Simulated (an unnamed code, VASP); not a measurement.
Two plane-wave programs on ScAl7N8

```
Al Sc N
1.0
     6.37083    0.00000    0.00000
    -3.18541    5.51730    0.00000
     0.00000    0.00000   10.09987
Al Sc N
14 2 16
Direct
  0.33648 0.16352 0.25073
  0.33648 0.16352 0.75073
  0.16809 0.83404 0.99938
  0.33648 0.67296 0.25073
  0.16809 0.83404 0.49938
  0.33648 0.67296 0.75073
  0.66596 0.33191 0.99938
  0.82704 0.16352 0.25073
  0.66596 0.33191 0.49938
  0.82704 0.16352 0.75073
  0.66596 0.83404 0.99938
  0.83333 0.66667 0.24900
  0.66596 0.83404 0.49938
  0.83333 0.66667 0.74900
  0.16667 0.33333 0.99604
  0.16667 0.33333 0.49604
  0.16667 0.33333 0.20737
  0.34392 0.15608 0.43845
  0.16667 0.33333 0.70737
  0.34392 0.15608 0.93845
  0.16536 0.83268 0.18977
  0.34392 0.68785 0.43845
  0.16536 0.83268 0.68977
  0.34392 0.68785 0.93845
  0.66732 0.33464 0.18977
  0.81215 0.15608 0.43845
  0.66732 0.33464 0.68977
  0.81215 0.15608 0.93845
  0.66732 0.83268 0.18977
  0.83333 0.66667 0.44061
  0.66732 0.83268 0.68977
  0.83333 0.66667 0.94061
```

Alike in both runs: functional PBE; k mesh 4 × 4 × 3; no spin polarisation.

The unnamed code relaxed the structure, and its values are those at the end. VASP's run is a single point on that final structure, the one shown.

|  | VASP | unnamed code |
| --- | --- | --- |
| version | VASP 6.6.1 | unnamed code |
| potentials or method | VASP PAW PBE potentials, release 64 (Al, Sc_sv, N) | scalar-relativistic, plane waves, PAW |
| plane-wave cutoff (eV) | 520 | 420 |
| occupations | gaussian, width 0.01 eV | fixed |
| valence electrons in the cell | 144 | 144 |

```tsv
	VASP	unnamed code	unnamed code less VASP
gap on the k mesh at the Fermi level (eV)	3.88	3.87	-0.009
least direct gap on the mesh (eV)	3.88	3.87	-0.009
pressure (GPa)	-0.1	0.0	+0.09
rms of the force components (eV/Å)	0.018	0.001	-0.0178
```

The unnamed code's warnings: stress scf threshold loose.

Run times:

- unnamed code: 27 s of wall time on 8 threads of an Intel Xeon Platinum 8259CL (Skylake/Cascade Lake), started by `dft run input.yaml --threads 8 --pin off --max-ram 20480MiB --backend cpu --events-out ev --progress --plain --runs-dir out`.

Each run was timed once on a host shared with other jobs, which can slow it. The unnamed code's time covers its whole relaxation, of 2 steps. The unnamed code was a development build. These times show the scale of the cost.
